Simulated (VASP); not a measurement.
Here is a VASP 6.6.1 calculation.

The input POSCAR:

```
Cu
1.0
    1.8041200542      1.8041200542      0.0000000000
   -1.8041200542      1.8041200542      0.0000000000
    0.0000000000      0.0000000000      3.5051289864
Cu
2
Direct
    0.0000000000      0.0000000000      0.0000000000
    0.5000000000      0.5000000000      0.5000000000
```

The input INCAR.step1:

```
PREC = Accurate
ENCUT = 520
ISMEAR = 0
SIGMA = 0.1
LREAL = False
LASPH = True
NELM = 60
NBANDS = 18
GGA = PE
ALGO = Normal
EDIFF = 1E-4
LWAVE = True
LCHARG = False
```

The input INCAR.step2:

```
PREC = Accurate
ENCUT = 520
EDIFF = 1E-6
ISMEAR = 0
SIGMA = 0.1
LREAL = False
LASPH = True
NELM = 60
ALGO = Normal
ISIF = 2
LWAVE = False
LCHARG = False
METAGGA = R2SCAN
LMIXTAU = True
NBANDS = 18
ISTART = 1
```

KPOINTS

```
regular mesh
0
Gamma
  20 20 14
```

Potentials or basis: VASP PAW PBE potentials, release 64 (Cu).

Command:

```sh
$ cat potpaw_PBE.64/Cu/POTCAR > POTCAR
$ cp INCAR.step1 INCAR
$ mpirun -np 1 vasp_std > vasp.out
$ cp INCAR.step2 INCAR
$ mpirun -np 1 vasp_std > vasp.out
```

**Question.** What does it give for the band gap on the k mesh?

**Answer.** Zero (bands 11 and 12 overlap by 8.72 eV).

**Question.** Estimate the pressure.

**Answer.** 1.1 GPa.

Stress tensor (GPa, compression positive):
```
0.62 0.00 0.00
0.00 0.62 0.00
0.00 0.00 1.95
```

Caveat: the cell differs from its parent crystal (uniaxial strain along c: -2.0 %, then relaxed in part); the PAW data sets were made with another functional, which shifts forces and pressure a little.

Time and hardware: the r2SCAN single point behind this (2 atoms in its input) took 6.7 min of wall time on one MPI rank of Intel Xeon Platinum 8488C (Sapphire Rapids). The host was shared with other jobs, which can slow a run.
